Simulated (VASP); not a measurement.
# N (Fd-3m) in VASP: notebook

The runs below take N through electric field gradients, with PBE.

Program: VASP 6.6.1. These are calculated values, not measurements. Logs are shortened: lines on timing, memory, paths and dates and some standing lists are left out, and cuts for length are marked.

### 1 The cell of the first run

The structure is cubic, space group Fd-3m (No. 227). Conventional cell: a = 4.184 Å, b = 4.184 Å, c = 4.184 Å, α = 90.00°, β = 90.00°, γ = 90.00°. Within 2.4 Å of N (site symmetry -43m) lie 4 N at 1.81 Å.

### 2 Electric field gradients, PBE

File INCAR:

```
SYSTEM = N
PREC = Accurate
ENCUT = 520
EDIFF = 1E-8
ISMEAR = -1
SIGMA = 0.08
LREAL = .FALSE.
LASPH = .TRUE.
NELM = 60
ALGO = Normal
ISIF = 2
LWAVE = .FALSE.
LCHARG = .FALSE.
GGA = PE
LEFG = .TRUE.
NBANDS = 12
```

File KPOINTS:

```
regular mesh
0
G
  4 4 4
  0 0 0
```

File POSCAR:

```
N
1.0
    0.0000000000      2.0920680405      2.0920680405
    2.0920680405      0.0000000000      2.0920680405
    2.0920680405      2.0920680405      0.0000000000
N
2
Direct
    0.0000000000      0.0000000000      0.0000000000
    0.2500000000      0.2500000000      0.2500000000
```

Potentials or basis: VASP PAW PBE potentials, release 64 (N).

Launch:

```sh
$ cat potpaw_PBE.64/N/POTCAR > POTCAR
$ mpirun -np 1 vasp_std > vasp.out
```

OUTCAR:

```text
SYSTEM = N
   PREC = Accurate
   ENCUT = 520
   EDIFF = 1E-8
   ISMEAR = -1
   LREAL = .FALSE.
   LASPH = .TRUE.
   NELM = 60
   ISIF = 2
   GGA = PE

 ion  position               nearest neighbor table
   1  0.000  0.000  0.000-
   2  0.250  0.250  0.250-

  LATTYP: Found a face centered cubic cell.
 ALAT       =     4.1841360810

  Lattice vectors:

 A1 = (   0.0000000000,   2.0920680405,   2.0920680405)
 A2 = (   2.0920680405,   0.0000000000,   2.0920680405)
 A3 = (   2.0920680405,   2.0920680405,   0.0000000000)

Analysis of symmetry for initial positions (statically):
=====================================================================
 Subroutine PRICEL returns:
 Original cell was already a primitive cell.

 Routine SETGRP: Setting up the symmetry group for a
 face centered cubic supercell.

 Subroutine GETGRP returns: Found 48 space group operations
 (whereof 24 operations were pure point group operations)
 out of a pool of 48 trial point group operations.

The static configuration has the point symmetry T_d .
 The point group associated with its full space group is O_h .

Analysis of symmetry for dynamics (positions and initial velocities):
=====================================================================
 Subroutine PRICEL returns:
 Original cell was already a primitive cell.

 Routine SETGRP: Setting up the symmetry group for a
 face centered cubic supercell.

 Subroutine GETGRP returns: Found 48 space group operations
 (whereof 24 operations were pure point group operations)
 out of a pool of 48 trial point group operations.

The dynamic configuration has the point symmetry T_d .
 The point group associated with its full space group is O_h .

 Subroutine INISYM returns: Found 48 space group operations
 (whereof 24 operations are pure point group operations),
 and found     1 'primitive' translations

----------------------------------------------------------------------------------------

                                     Primitive cell

  volume of cell :      18.3129

  direct lattice vectors                    reciprocal lattice vectors
     0.000000000  2.092068041  2.092068041    -0.238997963  0.238997963  0.238997963
     2.092068041  0.000000000  2.092068041     0.238997963 -0.238997963  0.238997963
     2.092068041  2.092068041  0.000000000     0.238997963  0.238997963 -0.238997963

  length of vectors
     2.958630996  2.958630996  2.958630996     0.413956615  0.413956615  0.413956615

  position of ions in fractional coordinates (direct lattice)
     0.000000000  0.000000000  0.000000000
     0.250000000  0.250000000  0.250000000

  ion indices of the primitive-cell ions
   primitive index   ion index
                 1           1
                 2           2

----------------------------------------------------------------------------------------

 KPOINTS: regular mesh

Automatic generation of k-mesh.
 Grid dimensions read from file:
 generate k-points for:    4    4    4

 Generating k-lattice:

  Cartesian coordinates                     Fractional coordinates (reciprocal lattice)
    -0.059749491  0.059749491  0.059749491     0.250000000  0.000000000  0.000000000
     0.059749491 -0.059749491  0.059749491     0.000000000  0.250000000  0.000000000
     0.059749491  0.059749491 -0.059749491     0.000000000  0.000000000  0.250000000

  Length of vectors
     0.103489154  0.103489154  0.103489154

  Shift w.r.t. Gamma in fractional coordinates (k-lattice)
     0.000000000  0.000000000  0.000000000

 Subroutine IBZKPT returns following result:
 ===========================================

 Found      8 irreducible k-points:

 Following reciprocal coordinates:
            Coordinates               Weight
  0.000000  0.000000  0.000000      1.000000
  0.250000  0.000000  0.000000      8.000000
  0.500000  0.000000  0.000000      4.000000
  0.250000  0.250000  0.000000      6.000000
  0.500000  0.250000  0.000000     24.000000
 -0.250000  0.250000  0.000000     12.000000
  0.500000  0.500000  0.000000      3.000000
 -0.250000  0.500000  0.250000      6.000000
   k-points           NKPTS =      8   k-points in BZ     NKDIM =      8   number of bands    NBANDS=     12
   number of dos      NEDOS =    301   number of ions     NIONS =      2
   total plane-waves  NPLWV =  13824
   dimension x,y,z NGX =    24 NGY =   24 NGZ =   24
   dimension x,y,z NGXF=    48 NGYF=   48 NGZF=   48
   ions per type =               2
   NGX,Y,Z   is equivalent  to a cutoff of  13.49, 13.49, 13.49 a.u.
   NGXF,Y,Z  is equivalent  to a cutoff of  26.97, 26.97, 26.97 a.u.
 SYSTEM =  N
   PREC   = accura    normal or accurate (medium, high low for compatibility)
   ISTART =      0    job   : 0-new  1-cont  2-samecut
   ICHARG =      2    charge: 1-file 2-atom 10-const
   ISPIN  =      1    spin polarized calculation?
   LNONCOLLINEAR =      F non collinear calculations
   LSORBIT =      F    spin-orbit coupling
   LASPH  =      T    aspherical Exc in radial PAW
   ENCUT  =  520.0 eV  38.22 Ry    6.18 a.u.   5.50  5.50  5.50*2*pi/ulx,y,z
   NELM   =     60;   NELMIN=  2; NELMDL= -5     # of ELM steps
   EDIFF  = 0.1E-07   stopping-criterion for ELM
   LREAL  =      F    real-space projection
   EDIFFG = 0.1E-06   stopping-criterion for IOM
   NSW    =      0    number of steps for IOM
   IBRION =     -1    ionic relax: 0-MD 1-quasi-New 2-CG
   NFREE  =      0    steps in history (QN), initial steepest desc. (CG)
   ISIF   =      2    stress and relaxation
   ISYM   =      2    0-nonsym 1-usesym 2-fastsym
   POTIM  = 0.5000    time-step for ionic-motion
   TEBEG  =    0.0;   TEEND  =   0.0 temperature during run
   PSTRESS=    0.0 pullay stress
   NELECT =      10.0000    total number of electrons
   NUPDOWN=      -1.0000    fix difference up-down
   EMIN   =  10.00;   EMAX   =-10.00  energy-range for DOS
   EFERMI =   0.00;   METHOD = LEGACY
   ISMEAR =    -1;   SIGMA  =   0.08  broadening in eV -4-tet -1-fermi 0-gaus
   EFERMI_NEDOS =   21; number of points for ismear=-14 and -15
   IALGO  =     38    algorithm
   IMIX   =      4    mixing-type and parameters
     AMIX     =   0.40;   BMIX     =  1.00
     AMIX_MAG =   1.60;   BMIX_MAG =  1.00
  volume/ion in A,a.u.               =       9.16        61.79
  Fermi-wavevector in a.u.,A,eV,Ry     =   1.338101  2.528645 24.361441  1.790515
  Thomas-Fermi vector in A             =   2.466598
   LORBIT       =      0    0 simple, 1 ext, 2 COOP (PROOUT), +10 PAW based schemes
   GGA     = PE    functional components
   LHFCALC =     F    Hartree Fock is set to
   AEXX    =    0.0000 exact exchange contribution
   IVDW    =     0    specifies the selected vdW correction
   LEPSILON=     F    determine dielectric tensor
   LRPA    =     F    only Hartree local field effects (RPA)
 non-spin polarized calculation
  energy-cutoff  :      520.00
  volume of cell :       18.31
 maximum number of plane-waves:       531
 NGX is ok and might be reduce to    24
   NGX = 11   NGY = 11   NGZ = 11

 number of electron      10.0000001 magnetization

 Free energy of the ion-electron system (eV)
  ---------------------------------------------------
  ext. energy  EPLUGINS =         0.00000000
  ---------------------------------------------------
  free energy    TOTEN  =       -10.61196140 eV

  energy without entropy =      -10.59623010  energy(sigma->0) =      -10.60409575

 E-fermi :   3.8847     XC(G=0): -11.0058

 val. band max:        3.8598877826   @ k =   0.2500   0.2500   0.0000
 cond. band min:       4.8134433321   @ k =   0.0000   0.0000   0.0000
 fundamental gap:      0.9535555495
 Fermi energy:         3.8846751236

 k-point     1 :       0.0000    0.0000    0.0000
  band No.  band energies     occupation
      1     -16.1877      2.00000
      2      -1.7618      2.00000
      3       0.6990      2.00000
      4       0.6990      2.00000
      5       0.6990      2.00000
      6       4.8134      0.00002
      7       4.8134      0.00002
      8       4.8134      0.00002
      9      15.1692      0.00000
     10      26.5629      0.00000
     11      26.5631      0.00000
     12      26.8289      0.00000
[... 91 lines left out ...]
 k-point     8 :      -0.2500    0.5000    0.2500
  band No.  band energies     occupation
      1     -10.9195      2.00000
      2     -10.9195      2.00000
      3      -3.0682      2.00000
      4      -3.0682      2.00000
      5       5.3820      0.00000
      6       5.3820      0.00000
      7       8.2239      0.00000
      8       8.2239      0.00000
      9      17.1625      0.00000
     10      17.1625      0.00000
     11      26.7779      0.00000
     12      26.7779      0.00000

------------------------ aborting loop because EDIFF is reached ----------------------------------------

  FORCE on cell =-STRESS in cart. coord.  units (eV):
  Direction    XX          YY          ZZ          XY          YZ          ZX
  --------------------------------------------------------------------------------------
  -------------------------------------------------------------------------------------
  Total       -0.4396530     -0.4396530     -0.4396530      0.0000000      0.0000000      0.0000000
  in kB      -38.4647762    -38.4647762    -38.4647762      0.0000000      0.0000000      0.0000000
  external PRESSURE =     -38.4647762 kB  Pullay stress =       0.0000000 kB

 VOLUME and BASIS-vectors are now :
 -----------------------------------------------------------------------------
  energy-cutoff  :      520.00
  volume of cell :       18.31
      direct lattice vectors                 reciprocal lattice vectors
     0.000000000  2.092068041  2.092068041    -0.238997963  0.238997963  0.238997963
     2.092068041  0.000000000  2.092068041     0.238997963 -0.238997963  0.238997963
     2.092068041  2.092068041  0.000000000     0.238997963  0.238997963 -0.238997963

 POSITION                                       TOTAL-FORCE (eV/Angst)
 -----------------------------------------------------------------------------------
      0.00000      0.00000      0.00000         0.000000      0.000000      0.000000
      1.04603      1.04603      1.04603        -0.000000     -0.000000     -0.000000
 -----------------------------------------------------------------------------------
    total drift:                               -0.000000      0.000000      0.000000

  FREE ENERGIE OF THE ION-ELECTRON SYSTEM (eV)
  ---------------------------------------------------
  free  energy   TOTEN  =       -10.6119613995 eV

  energy  without entropy=      -10.5962301041  energy(sigma->0) =      -10.60409575

 Electric field gradients (V/A^2)
---------------------------------------------------------------------
 ion       V_xx      V_yy      V_zz      V_xy      V_xz      V_yz
---------------------------------------------------------------------
   1      -0.000     0.000     0.000    -0.000    -0.000    -0.000
   2      -0.000     0.000     0.000    -0.000    -0.000    -0.000
---------------------------------------------------------------------

 Electric field gradients after diagonalization (V/A^2)
 (convention: |V_zz| > |V_xx| > |V_yy|)
----------------------------------------------------------------------
 ion       V_xx      V_yy      V_zz     asymmetry (V_yy - V_xx)/ V_zz
----------------------------------------------------------------------
   1       0.000     0.000    -0.001       0.000
   2       0.000     0.000    -0.001       0.000
----------------------------------------------------------------------

           NMR quadrupolar parameters

 Cq : quadrupolar parameter    Cq=e*Q*V_zz/h
 eta: asymmetry parameters     (V_yy - V_xx)/ V_zz
 Q  : nuclear electric quadrupole moment in mb (millibarn)
----------------------------------------------------------------------
 ion       Cq(MHz)       eta       Q (mb)
----------------------------------------------------------------------
   1      -0.000       0.000       1.000
   2      -0.000       0.000       1.000
----------------------------------------------------------------------
```

It took 5.9 s on 1 thread of Intel Xeon 8259CL, shared host; peak memory 0.13 GiB.

Results:

* Free energy: -10.6120 eV
* Pressure: -3.8 GPa
* Band gap on the k mesh: zero (bands 5 and 6 overlap by 1.73 eV)
* Largest electric field gradient by atom: zero within the noise of the run

Caveat: the k points lie up to 0.65 Å⁻¹ apart, too coarse for converged energies and pressures of a metal.

### 3 Electric field gradients, PBE

INCAR is that of step 2.

File KPOINTS:

```
regular mesh
0
G
  6 6 6
  0 0 0
```

POSCAR is that of step 2.

Potentials or basis: VASP PAW PBE potentials, release 64 (N).

Launch:

```sh
$ cat potpaw_PBE.64/N/POTCAR > POTCAR
$ mpirun -np 1 vasp_std > vasp.out
```

OUTCAR:

```text
SYSTEM = N
   PREC = Accurate
   ENCUT = 520
   EDIFF = 1E-8
   ISMEAR = -1
   LREAL = .FALSE.
   LASPH = .TRUE.
   NELM = 60
   ISIF = 2
   GGA = PE

 ion  position               nearest neighbor table
   1  0.000  0.000  0.000-
   2  0.250  0.250  0.250-

  LATTYP: Found a face centered cubic cell.
 ALAT       =     4.1841360810

  Lattice vectors:

 A1 = (   0.0000000000,   2.0920680405,   2.0920680405)
 A2 = (   2.0920680405,   0.0000000000,   2.0920680405)
 A3 = (   2.0920680405,   2.0920680405,   0.0000000000)

Analysis of symmetry for initial positions (statically):
=====================================================================
 Subroutine PRICEL returns:
 Original cell was already a primitive cell.

 Routine SETGRP: Setting up the symmetry group for a
 face centered cubic supercell.

[... 418 lines left out ...]
  energy-cutoff  :      520.00
  volume of cell :       18.31
      direct lattice vectors                 reciprocal lattice vectors
     0.000000000  2.092068041  2.092068041    -0.238997963  0.238997963  0.238997963
     2.092068041  0.000000000  2.092068041     0.238997963 -0.238997963  0.238997963
     2.092068041  2.092068041  0.000000000     0.238997963  0.238997963 -0.238997963

 POSITION                                       TOTAL-FORCE (eV/Angst)
 -----------------------------------------------------------------------------------
      0.00000      0.00000      0.00000        -0.000000     -0.000000     -0.000000
      1.04603      1.04603      1.04603         0.000000      0.000000      0.000000
 -----------------------------------------------------------------------------------
    total drift:                               -0.000000      0.000000      0.000000

  FREE ENERGIE OF THE ION-ELECTRON SYSTEM (eV)
  ---------------------------------------------------
  free  energy   TOTEN  =       -10.4210238785 eV

  energy  without entropy=      -10.4130630463  energy(sigma->0) =      -10.41704346

 Electric field gradients (V/A^2)
---------------------------------------------------------------------
 ion       V_xx      V_yy      V_zz      V_xy      V_xz      V_yz
---------------------------------------------------------------------
   1      -0.000    -0.000    -0.000    -0.000    -0.000    -0.000
   2      -0.000    -0.000    -0.000    -0.000    -0.000    -0.000
---------------------------------------------------------------------

 Electric field gradients after diagonalization (V/A^2)
 (convention: |V_zz| > |V_xx| > |V_yy|)
----------------------------------------------------------------------
 ion       V_xx      V_yy      V_zz     asymmetry (V_yy - V_xx)/ V_zz
----------------------------------------------------------------------
   1       0.000     0.000    -0.001       0.000
   2       0.000     0.000    -0.001       0.000
----------------------------------------------------------------------

           NMR quadrupolar parameters

 Cq : quadrupolar parameter    Cq=e*Q*V_zz/h
 eta: asymmetry parameters     (V_yy - V_xx)/ V_zz
 Q  : nuclear electric quadrupole moment in mb (millibarn)
----------------------------------------------------------------------
 ion       Cq(MHz)       eta       Q (mb)
----------------------------------------------------------------------
   1      -0.000       0.000       1.000
   2      -0.000       0.000       1.000
----------------------------------------------------------------------
```

stdout:

```text
POSCAR found type information on POSCAR N
 POSCAR found :  1 types and       2 ions
 scaLAPACK will be used
 LDA part: xc-table for (Slater+PW92), standard interpolation
 POSCAR, INCAR and KPOINTS ok, starting setup
 FFT: planning ... GRIDC
 FFT: planning ... GRID_SOFT
 FFT: planning ... GRID
 WAVECAR not read
 entering main loop
ion   1

ion   2
```

Run time: 9.5 s. Hardware: 1 thread of Intel Xeon 8259CL, shared host; peak memory 0.12 GiB.

What came out:

```
Free energy                             : -10.4210 eV
Pressure                                : 1.1 GPa
Band gap on the k mesh                  : zero (bands 5 and 6 overlap by 1.25 eV)
Largest electric field gradient by atom : zero within the noise of the run
```

Levels at points of the mesh, in eV from the Fermi level:
```tsv
k point	band 3	band 4	band 5	band 6	band 7	band 8
(0.00, 0.00, 0.00)	-3.66	-3.66	-3.66	0.45	0.45	0.45
(0.50, 0.00, 0.00)	-5.07	-5.07	-3.44	2.20	2.20	4.59
(0.50, 0.50, 0.00)	-6.74	-6.74	-0.72	-0.72	4.77	4.77
```

Caveat: the k points lie up to 0.43 Å⁻¹ apart, too coarse for converged energies and pressures of a metal.
